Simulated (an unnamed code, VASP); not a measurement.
One calculation of Se, two programs

```
CELL_PARAMETERS angstrom
4.44759 0.00000 0.00000
-2.22379 3.85172 0.00000
0.00000 0.00000 4.54359
ATOMIC_POSITIONS crystal
Se 0.33333 0.66667 0.00000
Se 0.66667 0.33333 0.00000
```

Alike in both runs: task relaxation of cell and atoms; functional PBE; k mesh 12 × 12 × 12; occupations gaussian, width 0.1 eV; no spin polarisation.

|  | VASP | unnamed code |
| --- | --- | --- |
| version | VASP 6.6.1 | unnamed code |
| potentials or method | VASP PAW PBE potentials, release 64 (Se) | scalar-relativistic, plane waves, PAW |
| plane-wave cutoff (eV) | 600 | 420 |
| valence electrons in the cell | 12 | 32 |

|  | VASP | unnamed code | unnamed code less VASP |
| --- | --- | --- | --- |
| gap on the k mesh at the Fermi level, each at its own relaxed structure (eV) | none | none | - |
| relaxed volume (Å³/atom) | 39.45 | 39.40 | -0.045 |
| relaxed length of the cell vector where the two differ most in proportion (Å) | 4.542 | 4.538 | -0.0040 |

A gap of «none» marks a metal or a gap that the smearing closes. VASP's potentials hold 12 valence electrons a cell and the unnamed code's 32, so a difference there can come from the potentials and not from the codes.

Cost of the runs:

- unnamed code: 29 s of wall time on 1 thread of an Arm Neoverse V2, started by `dft run input.yaml --threads 1 --pin off --max-ram 2560MiB --backend cpu --events-out ev --progress --plain --runs-dir out`.

Each run was timed once on a host shared with other jobs, which can slow it. The unnamed code's time covers its whole relaxation, of 3 steps. The unnamed code was a development build.
